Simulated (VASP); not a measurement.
# Sr2SeS (R-3m) in VASP: single point with LDA

Aim: the single point of Sr2SeS with LDA.

All numbers are computed with VASP 6.6.1; they aren't measurements. Logs are shortened: lines on timing, memory, paths and dates and some standing lists are left out, and cuts for length are marked.

### Step 1. The cell of the first run

The structure is trigonal, space group R-3m (No. 166). The conventional cell has a = 4.356 Å, b = 4.356 Å, c = 21.367 Å, α = 90.00°, β = 90.00°, γ = 120.00°. Sr (site symmetry 3m) has 3 S at 3.05 Å and 3 Se at 3.12 Å within 4.0 Å. Se (site symmetry -3m) has 6 Sr at 3.12 Å within 4.1 Å. Within 4.0 Å of S (site symmetry -3m) lie 6 Sr at 3.05 Å.

### Step 2. Single point, LDA

Contents of INCAR:

```
ALGO     = Normal         # electronic algorithm
EDIFF    = 1E-6           # SCF threshold, eV
ENCUT    = 500            # plane-wave cutoff, eV
GGA_COMPAT= F            
ISIF     = 2              # what is computed and relaxed
ISMEAR   = 0              # smearing method
LASPH    = T              # aspherical terms in the spheres
LCHARG   = F              # write CHGCAR
LREAL    = F              # projectors in reciprocal space
LWAVE    = F              # write WAVECAR
NBANDS   = 24             # bands
NELM     = 120            # most SCF steps
PREC     = Accurate       # precision mode
SIGMA    = 0.05           # smearing width, eV
```

Contents of KPOINTS:

```
k-points
0
Gamma
  9 9 9
```

Contents of POSCAR:

```
Sr2SeS
1.0
    2.1781528691      1.2575571453      7.1221724763
   -2.1781528691      1.2575571453      7.1221724763
    0.0000000000     -2.5151142906      7.1221724763
Sr Se S
2 1 1
Direct
    0.2471840700      0.2471840700      0.2471840700
    0.7528159300      0.7528159300      0.7528159300
    0.0000000000      0.0000000000      0.0000000000
    0.5000000000      0.5000000000      0.5000000000
```

Potentials or basis: VASP PAW LDA potentials, release 64 (Sr_sv, Se, S).

The run is started by

```console
> cat potpaw_LDA.64/Sr_sv/POTCAR potpaw_LDA.64/Se/POTCAR potpaw_LDA.64/S/POTCAR > POTCAR
> mpirun -np 1 vasp_std > vasp.out
```

OUTCAR:

```text
EDIFF = 1E-6
   ENCUT = 500
   ISIF = 2
   ISMEAR = 0
   LASPH = T
   LREAL = F
   NELM = 120
   PREC = Accurate

 ion  position               nearest neighbor table
   1  0.247  0.247  0.247-   4 3.05   4 3.05   4 3.05   3 3.12   3 3.12   3 3.12   2 4.26   2 4.26
                             2 4.26   2 4.46   2 4.46   2 4.46
   2  0.753  0.753  0.753-   4 3.05   4 3.05   4 3.05   3 3.12   3 3.12   3 3.12   1 4.26   1 4.26
                             1 4.26   1 4.46   1 4.46   1 4.46
   3  0.000  0.000  0.000-   2 3.12   1 3.12   2 3.12   2 3.12   1 3.12   1 3.12
   4  0.500  0.500  0.500-   1 3.05   2 3.05   1 3.05   1 3.05   2 3.05   2 3.05

  LATTYP: Found a trigonal (rhomboedric) cell.
 ALAT       =     7.5532205500
 COS(alpha) =     0.8336808041

  Lattice vectors:

 A1 = (   2.1781528691,   1.2575571453,   7.1221724763)
 A2 = (  -2.1781528691,   1.2575571453,   7.1221724763)
 A3 = (   0.0000000000,  -2.5151142906,   7.1221724763)

Analysis of symmetry for initial positions (statically):
=====================================================================
 Subroutine PRICEL returns:
 Original cell was already a primitive cell.

 Routine SETGRP: Setting up the symmetry group for a
 trigonal (rhombohedral) supercell.

 Subroutine GETGRP returns: Found 12 space group operations
 (whereof 12 operations were pure point group operations)
 out of a pool of 12 trial point group operations.

The static configuration has the point symmetry D_3d.

Analysis of symmetry for dynamics (positions and initial velocities):
=====================================================================
 Subroutine PRICEL returns:
 Original cell was already a primitive cell.

 Routine SETGRP: Setting up the symmetry group for a
 trigonal (rhombohedral) supercell.

 Subroutine GETGRP returns: Found 12 space group operations
 (whereof 12 operations were pure point group operations)
 out of a pool of 12 trial point group operations.

The dynamic configuration has the point symmetry D_3d.

 Subroutine INISYM returns: Found 12 space group operations
 (whereof 12 operations are pure point group operations),
 and found     1 'primitive' translations

----------------------------------------------------------------------------------------

                                     Primitive cell

  volume of cell :     117.0523

  direct lattice vectors                    reciprocal lattice vectors
     2.178152869  1.257557145  7.122172476     0.229552300  0.132532082  0.046802199
    -2.178152869  1.257557145  7.122172476    -0.229552300  0.132532082  0.046802199
     0.000000000 -2.515114291  7.122172476     0.000000000 -0.265064164  0.046802199

  length of vectors
     7.553220550  7.553220550  7.553220550     0.269164368  0.269164368  0.269164368

  position of ions in fractional coordinates (direct lattice)
     0.247184070  0.247184070  0.247184070
     0.752815930  0.752815930  0.752815930
     0.000000000  0.000000000  0.000000000
     0.500000000  0.500000000  0.500000000

  ion indices of the primitive-cell ions
   primitive index   ion index
                 1           1
                 2           2
                 3           3
                 4           4

----------------------------------------------------------------------------------------

 KPOINTS: k-points

Automatic generation of k-mesh.
 Grid dimensions read from file:
 generate k-points for:    9    9    9

 Generating k-lattice:

  Cartesian coordinates                     Fractional coordinates (reciprocal lattice)
     0.025505811  0.014725787  0.005200244     0.111111111  0.000000000  0.000000000
    -0.025505811  0.014725787  0.005200244     0.000000000  0.111111111  0.000000000
     0.000000000 -0.029451574  0.005200244     0.000000000  0.000000000  0.111111111

  Length of vectors
     0.029907152  0.029907152  0.029907152

  Shift w.r.t. Gamma in fractional coordinates (k-lattice)
     0.000000000  0.000000000  0.000000000

 Subroutine IBZKPT returns following result:
 ===========================================

 Found     85 irreducible k-points:

 Following reciprocal coordinates:
            Coordinates               Weight
  0.000000  0.000000  0.000000      1.000000
  0.111111  0.000000 -0.000000      6.000000
  0.222222  0.000000  0.000000      6.000000
  0.333333  0.000000 -0.000000      6.000000
  0.444444  0.000000  0.000000      6.000000
  0.111111  0.111111 -0.000000      6.000000
[... 16 lines left out ...]
 -0.333333  0.333333  0.000000      6.000000
  0.444444  0.444444  0.000000      6.000000
 [... further k-points ...]
   k-points           NKPTS =     85   k-points in BZ     NKDIM =     85   number of bands    NBANDS=     24
   number of dos      NEDOS =    301   number of ions     NIONS =      4
   total plane-waves  NPLWV = 175616
   dimension x,y,z NGX =    56 NGY =   56 NGZ =   56
   dimension x,y,z NGXF=   112 NGYF=  112 NGZF=  112
   ions per type =               2   1   1
   NGX,Y,Z   is equivalent  to a cutoff of  12.33, 12.33, 12.33 a.u.
   NGXF,Y,Z  is equivalent  to a cutoff of  24.65, 24.65, 24.65 a.u.
 SYSTEM =  unknown system
   PREC   = accura    normal or accurate (medium, high low for compatibility)
   ISTART =      0    job   : 0-new  1-cont  2-samecut
   ICHARG =      2    charge: 1-file 2-atom 10-const
   ISPIN  =      1    spin polarized calculation?
   LNONCOLLINEAR =      F non collinear calculations
   LSORBIT =      F    spin-orbit coupling
   LASPH  =      T    aspherical Exc in radial PAW
   ENCUT  =  500.0 eV  36.75 Ry    6.06 a.u.  13.77 13.77 13.77*2*pi/ulx,y,z
   NELM   =    120;   NELMIN=  2; NELMDL= -5     # of ELM steps
   EDIFF  = 0.1E-05   stopping-criterion for ELM
   LREAL  =      F    real-space projection
   EDIFFG = 0.1E-04   stopping-criterion for IOM
   NSW    =      0    number of steps for IOM
   IBRION =     -1    ionic relax: 0-MD 1-quasi-New 2-CG
   NFREE  =      0    steps in history (QN), initial steepest desc. (CG)
   ISIF   =      2    stress and relaxation
   ISYM   =      2    0-nonsym 1-usesym 2-fastsym
   POTIM  = 0.5000    time-step for ionic-motion
   TEBEG  =    0.0;   TEEND  =   0.0 temperature during run
   PSTRESS=    0.0 pullay stress
   NELECT =      32.0000    total number of electrons
   NUPDOWN=      -1.0000    fix difference up-down
   EMIN   =  10.00;   EMAX   =-10.00  energy-range for DOS
   EFERMI =   0.00;   METHOD = LEGACY
   ISMEAR =     0;   SIGMA  =   0.05  broadening in eV -4-tet -1-fermi 0-gaus
   EFERMI_NEDOS =   21; number of points for ismear=-14 and -15
   IALGO  =     38    algorithm
   IMIX   =      4    mixing-type and parameters
     AMIX     =   0.40;   BMIX     =  1.00
     AMIX_MAG =   1.60;   BMIX_MAG =  1.00
  volume/ion in A,a.u.               =      29.26       197.48
  Fermi-wavevector in a.u.,A,eV,Ry     =   1.062506  2.007846 15.359887  1.128920
  Thomas-Fermi vector in A             =   2.197959
   LORBIT       =      0    0 simple, 1 ext, 2 COOP (PROOUT), +10 PAW based schemes
   GGA     = CA    functional components
   LHFCALC =     F    Hartree Fock is set to
   AEXX    =    0.0000 exact exchange contribution
   IVDW    =     0    specifies the selected vdW correction
   LEPSILON=     F    determine dielectric tensor
   LRPA    =     F    only Hartree local field effects (RPA)
 non-spin polarized calculation
 Gauss-broadening in eV      SIGMA  =   0.05
  energy-cutoff  :      500.00
  volume of cell :      117.05
 maximum number of plane-waves:      2991
   NGX = 27   NGY = 27   NGZ = 27

 number of electron      31.9999999 magnetization

 Free energy of the ion-electron system (eV)
  ---------------------------------------------------
  ext. energy  EPLUGINS =         0.00000000
  ---------------------------------------------------
  free energy    TOTEN  =       -21.25617430 eV

  energy without entropy =      -21.25617430  energy(sigma->0) =      -21.25617430

 E-fermi :   1.8551     XC(G=0):  -9.1611

 val. band max:        1.5946717268   @ k =   0.0000   0.0000   0.0000
 cond. band min:       3.7204077341   @ k =  -0.4444  -0.4444   0.1111
 fundamental gap:      2.1257360073
 Fermi energy:         1.8551271609

 k-point     1 :       0.0000    0.0000    0.0000
  band No.  band energies     occupation
      1     -32.0648      2.00000
      2     -32.0504      2.00000
      3     -14.4553      2.00000
      4     -14.1482      2.00000
      5     -14.1482      2.00000
      6     -14.1293      2.00000
[... 16 lines left out ...]
     23       6.4489      0.00000
     24       7.4938      0.00000

 k-point     2 :       0.1111    0.0000   -0.0000
  band No.  band energies     occupation
      1     -32.0633      2.00000
      2     -32.0498      2.00000
      3     -14.4355      2.00000
      4     -14.1696      2.00000
      5     -14.1621      2.00000
      6     -14.1527      2.00000
[... 16 lines left out ...]
     23       6.9579      0.00000
     24       7.2455      0.00000

 k-point     3 :       0.2222    0.0000    0.0000
  band No.  band energies     occupation
      1     -32.0593      2.00000
      2     -32.0483      2.00000
      3     -14.3844      2.00000
      4     -14.2406      2.00000
      5     -14.2222      2.00000
      6     -14.1638      2.00000
[... 16 lines left out ...]
     23       7.0167      0.00000
     24       7.8083      0.00000
[... 514 lines left out ...]
 k-point    23 :      -0.3333    0.3333    0.0000
  band No.  band energies     occupation
      1     -32.0473      2.00000
      2     -32.0473      2.00000
      3     -14.3457      2.00000
      4     -14.3303      2.00000
      5     -14.2755      2.00000
      6     -14.2374      2.00000
[... 16 lines left out ...]
     23       8.1914      0.00000
     24       8.3409      0.00000

 k-point    24 :       0.4444    0.4444    0.0000
  band No.  band energies     occupation
      1     -32.0511      2.00000
      2     -32.0463      2.00000
      3     -14.4454      2.00000
      4     -14.3295      2.00000
      5     -14.2130      2.00000
      6     -14.2075      2.00000
[... 16 lines left out ...]
     23       7.8576      0.00000
     24       8.6238      0.00000

 [... further k-points ...]

------------------------ aborting loop because EDIFF is reached ----------------------------------------

  FORCE on cell =-STRESS in cart. coord.  units (eV):
  Direction    XX          YY          ZZ          XY          YZ          ZX
  --------------------------------------------------------------------------------------
  -------------------------------------------------------------------------------------
  Total       -2.3548843     -2.3548843     -2.3567019     -0.0000000     -0.0000000     -0.0000000
  in kB      -32.2329707    -32.2329707    -32.2578494     -0.0000000     -0.0000000     -0.0000000
  external PRESSURE =     -32.2412636 kB  Pullay stress =       0.0000000 kB

 VOLUME and BASIS-vectors are now :
 -----------------------------------------------------------------------------
  energy-cutoff  :      500.00
  volume of cell :      117.05
      direct lattice vectors                 reciprocal lattice vectors
     2.178152869  1.257557145  7.122172476     0.229552300  0.132532082  0.046802199
    -2.178152869  1.257557145  7.122172476    -0.229552300  0.132532082  0.046802199
     0.000000000 -2.515114291  7.122172476     0.000000000 -0.265064164  0.046802199

 POSITION                                       TOTAL-FORCE (eV/Angst)
 -----------------------------------------------------------------------------------
      0.00000      0.00000      5.28146         0.000000     -0.000000      0.009255
      0.00000      0.00000     16.08505         0.000000      0.000000     -0.009255
      0.00000      0.00000      0.00000         0.000000     -0.000000     -0.000000
      0.00000      0.00000     10.68326        -0.000000     -0.000000     -0.000000
 -----------------------------------------------------------------------------------
    total drift:                               -0.000000     -0.000000      0.000000

  FREE ENERGIE OF THE ION-ELECTRON SYSTEM (eV)
  ---------------------------------------------------
  free  energy   TOTEN  =       -21.2561742995 eV

  energy  without entropy=      -21.2561742995  energy(sigma->0) =      -21.25617430
```

Wall time 7.3 min (1 thread of Intel Xeon 8481C, shared host); peak memory 0.48 GiB.

Results:

- Free energy: -21.2562 eV
- Pressure: -3.2 GPa
- Largest force: 0.009 eV/Å
- Band gap on the k mesh: 2.13 eV (least direct gap 2.65 eV)

Forces in eV/Å, atoms in the order of the input:
```
Sr   0.000  0.000  0.009
Sr   0.000  0.000 -0.009
Se   0.000  0.000  0.000
S    0.000  0.000  0.000
```

Caveat: the cell stands under tension.
